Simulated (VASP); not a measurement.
Write the native input for VASP 6.6.1 that does the following.

* Task: single point
* Functional: PBE
* Dispersion: D3(BJ)
* Potentials or basis: VASP PAW PBE potentials, release 64 (Si, N)
* Cutoff: 520 eV
* k mesh: 4 × 4 × 1
* Occupations: gaussian, width 0.05 eV
* Spin: no spin polarisation
* Dipole correction: yes
* Further INCAR settings: LREAL = Auto; ALGO = Normal; EDIFF = 1e-07; NBANDS = 52

The structure of Si8N lies in POSCAR:

```
Si8N
1.0
    7.6310340417      0.0000000000      0.0000000000
    0.0000000000      6.3129357835      0.0000000000
    0.0000000000      0.0000000000     23.0318711348
Si N
16 2
Direct
    0.0000000000      0.9369021389      0.1736723854
    0.5000000000      0.9369021389      0.1736723854
    0.0000000000      0.5630978611      0.1736723854
    0.5000000000      0.5630978611      0.1736723854
    0.2500000000      0.4369021389      0.2214950258
    0.7500000000      0.4369021389      0.2214950258
    0.2500000000      0.0630978611      0.2214950258
    0.7500000000      0.0630978611      0.2214950258
    0.2500000000      0.9332664455      0.3177235001
    0.7500000000      0.9332664455      0.3177235001
    0.2500000000      0.5667335545      0.3177235001
    0.7500000000      0.5667335545      0.3177235001
    0.0000000000      0.4266292811      0.3574121741
    0.5000000000      0.4266292811      0.3574121741
    0.0000000000      0.0733707189      0.3574121741
    0.5000000000      0.0733707189      0.3574121741
    0.1250000000      0.4266292811      0.5180591305
    0.1250000000      0.4266292811      0.5658190365
```

One way to write it, as run:

INCAR

```
SYSTEM = Si8N
  ALGO = Normal
  DIPOL = 0.5 0.5 0.298
  EDIFF = 1E-7
  ENCUT = 520
  GGA = PE
  IDIPOL = 3
  ISIF = 2
  ISMEAR = 0
  IVDW = 12
  LASPH = .TRUE.
  LCHARG = .FALSE.
  LDIPOL = .TRUE.
  LREAL = Auto
  LWAVE = .FALSE.
  NBANDS = 52
  NELM = 60
  PREC = Accurate
  SIGMA = 0.05
```

KPOINTS

```
k-points
0
G
  4 4 1
  0 0 0
```

Potentials or basis: VASP PAW PBE potentials, release 64 (Si, N).

Command:

```sh
$ cat potpaw_PBE.64/Si/POTCAR potpaw_PBE.64/N/POTCAR > POTCAR
$ mpirun -np 1 vasp_std > vasp.out
```

It gave:

| Item | Value |
| --- | --- |
| Largest force | 2.121 eV/Å |
| Band gap on the k mesh | zero (bands 37 and 38 overlap by 0.36 eV) |
| Dispersion energy per atom | -0.236 eV |

Caveat: the standard files for N, O and F lose accuracy on very short bonds.

Run time: 23 min on 1 thread of AMD EPYC 7R13 Processor (Zen 3), on a shared host, peak memory 1.1 GiB.
